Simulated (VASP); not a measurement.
# Cd7S8 (a cell with a defect): single point with PBEsol

System: Cd7S8 (a cell with a defect).

```xyz
15
Lattice="-5.8242 5.8242 0.0000 -5.8242 0.0000 5.8242 0.0000 5.8242 5.8242" Properties=species:S:1:pos:R:3 pbc="T T T"
Cd   -1.4560   -1.4561    2.4625
Cd   -2.9943    2.8299    0.3671
Cd   -5.7420    5.9064    6.1913
Cd    0.1824    0.1825   -0.2937
Cd   -3.0946    2.7297    5.5305
Cd   -2.9772    5.8893    2.8351
Cd    0.0651    2.8470    2.8351
S    -7.2802    4.3681    4.9418
S    -4.3681    1.4560    3.9377
S    -4.6399    4.4541    1.5310
S    -7.3662    7.5520    7.3552
S    -1.3701    1.1843    1.5310
S    -4.0964    4.2822    7.3552
S    -4.3682    7.2803    4.5166
S    -1.4561    4.3682    4.2336
```

```yaml
Program: VASP 6.6.1
Task: single point
Functional: PBEsol
Potentials_or_basis: VASP PAW PBE potentials, release 64 (Cd, S)
Cutoff: 520 eV
k_mesh: 4 × 4 × 4
Occupations: gaussian, width 0.05 eV
Spin: no spin polarisation
```

```json
{"Largest force": "0.071 eV/Å"}
```

Forces on the atoms (eV/Å):
```
Cd   0.000  0.000 -0.012
Cd  -0.007 -0.007  0.018
Cd   0.007  0.007  0.018
Cd  -0.007 -0.007 -0.001
Cd   0.007  0.007 -0.001
Cd   0.000  0.000  0.000
Cd   0.000  0.000  0.000
S    0.000  0.000 -0.009
S    0.000  0.000 -0.071
S   -0.014 -0.024  0.011
S    0.024  0.014  0.011
S   -0.024 -0.014  0.011
S    0.014  0.024  0.011
S    0.000  0.000 -0.007
S    0.000  0.000  0.019
```

Levels at points of the mesh, in eV from the Fermi level:
| k point | band 64 | band 65 | band 66 | band 67 | band 68 | band 69 | band 70 | band 71 |
| --- | --- | --- | --- | --- | --- | --- | --- | --- |
| (0.00, 0.00, 0.00) | -0.78 | -0.74 | -0.74 | -0.09 | 0.03 | 1.65 | 1.83 | 2.05 |
| (0.50, 0.00, 0.00) | -1.01 | -0.90 | -0.85 | -0.32 | 1.56 | 2.03 | 2.53 | 3.02 |
| (0.00, 0.50, 0.00) | -1.23 | -1.01 | -0.89 | -0.14 | 1.52 | 1.74 | 2.73 | 2.90 |
| (0.50, 0.50, 0.50) | -1.01 | -0.90 | -0.85 | -0.32 | 1.56 | 2.03 | 2.53 | 3.02 |
| (0.50, 0.50, 0.00) | -1.30 | -1.04 | -0.92 | -0.37 | 2.22 | 2.65 | 2.99 | 3.30 |
| (0.00, 0.50, 0.50) | -1.47 | -1.18 | -1.11 | -0.33 | 1.88 | 2.59 | 2.97 | 3.14 |

Wall time 6.1 min on 2 MPI ranks on Intel(R) Xeon(R) 6975P-C (Granite Rapids), with other jobs on the host, peak memory 0.82 GiB a rank.

Caveat: the cell carries a net charge on a neutralising background, which shifts energy and pressure; the cell is charged against a uniform background, so pressure and absolute levels hang on convention; the PAW data sets were made with another functional, which shifts forces and pressure a little.
